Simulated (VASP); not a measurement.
A run of VASP 6.6.1 is set up as follows.

INCAR

```
  PREC = Accurate
  ENCUT = 520
  EDIFF = 1E-6
  ISMEAR = -1
  SIGMA = 0.01
  LREAL = Auto
  LASPH = True
  NELM = 200
  ALGO = Normal
  ISIF = 2
  LWAVE = False
  LCHARG = False
  ISPIN = 2
  MAGMOM = 0 0 0 0 0 0 0 0 0 0 0 0.06 0 0 0 0 0.66 0.08 0 0 0 0 0.03 0 0 0 0 0 0 0 0 0 0 0 0.01
  LORBIT = 11
  NUPDOWN = 1.0
  GGA = PE
  NELECT = 191.0
  NBANDS = 120
  GGA_COMPAT = False
```

The input KPOINTS:

```
Automatic mesh
0
Gamma
  1 1 1
  0.25 0.25 0.25
```

POSCAR

```
AlSi10O24
1.0
   -2.5104095100      4.3481568300      5.5092742100
    5.0208190300      0.0000000000      5.5092742100
    5.0208190300      8.6963136500      0.0000000000
Si Al O
10 1 24
Direct
    0.4102397333      0.9410244653      0.0280906729
   -0.0026008023     -0.0042692496      0.2698816752
    0.5116110772      0.5015742875     -0.0044804272
    0.0822002715      0.5493613221      0.4605311502
    0.6021033276      0.0747290205      0.2024253465
    0.4074155674      0.8967856261      0.5417302558
    0.9325340667      0.4199449924      0.8008451522
    0.0121522231     -0.0063719699      0.7569853726
    0.0927921725      0.5733708937      0.9876804618
    0.6064024691      0.0672053164      0.6909222924
    0.7635330458      0.3875118574      0.4042644635
   -0.1071679521      0.4845657582      0.4664763975
    0.5634016029      0.9776033783      0.0933059116
    0.0455729752      0.7935163174      0.3899754187
    0.5695651755      0.3088401853      0.1223481966
    0.1912077231      0.0140292931      0.1246223258
    0.6265320001      0.5427519663      0.2811540272
    0.2898504329      0.4339806650      0.3919507734
    0.8320653689      0.9920877985      0.1966371444
    0.4526984856      0.7112996665      0.0342262250
    0.9254549636      0.1757875538      0.3403292244
    0.4669151436      0.0254134094      0.3662316997
    0.9910354895      0.5682127295      0.1510862327
    0.0211686562      0.4415601721      0.9199589257
    0.5548731588      0.9257706953      0.6237157148
    0.0811966344      0.8004724957      0.8791524326
    0.6169505448      0.2732855939      0.5801840271
    0.1849754717      0.0309123122      0.6093478056
    0.6958050761      0.5109282878      0.8500916254
    0.3330320528      0.4771839266      0.9520127422
    0.8190301447      0.9614773461      0.7338000605
    0.4094121427      0.6803239588      0.5691805740
    0.9540311259      0.1855982991      0.8220326832
    0.4437798289      0.0658985594      0.8553037534
    1.0369899822      0.5333132320      0.6425882450
```

Potentials or basis: VASP PAW PBE potentials, release 64 (Si, Al, O).

Command:

```bash
$ cat potpaw_PBE.64/Si/POTCAR potpaw_PBE.64/Al/POTCAR potpaw_PBE.64/O/POTCAR > POTCAR
$ mpirun -np 1 vasp_std > vasp.out
```

(1) What does it give for the largest force?

Answers

(1) 0.170 eV/Å.

Caveat: the k points lie up to 0.92 Å⁻¹ apart, too coarse for converged energies, forces and pressures; the cell carries a net charge on a neutralising background, which shifts energy and pressure; the total moment is fixed, so each spin has its own Fermi level and the state may be an excited one.

Run time: the PBE single point behind this (35 atoms in its input) needed 4.5 min of wall time on one MPI rank of virtual AMD Turin. The host was shared with other jobs.
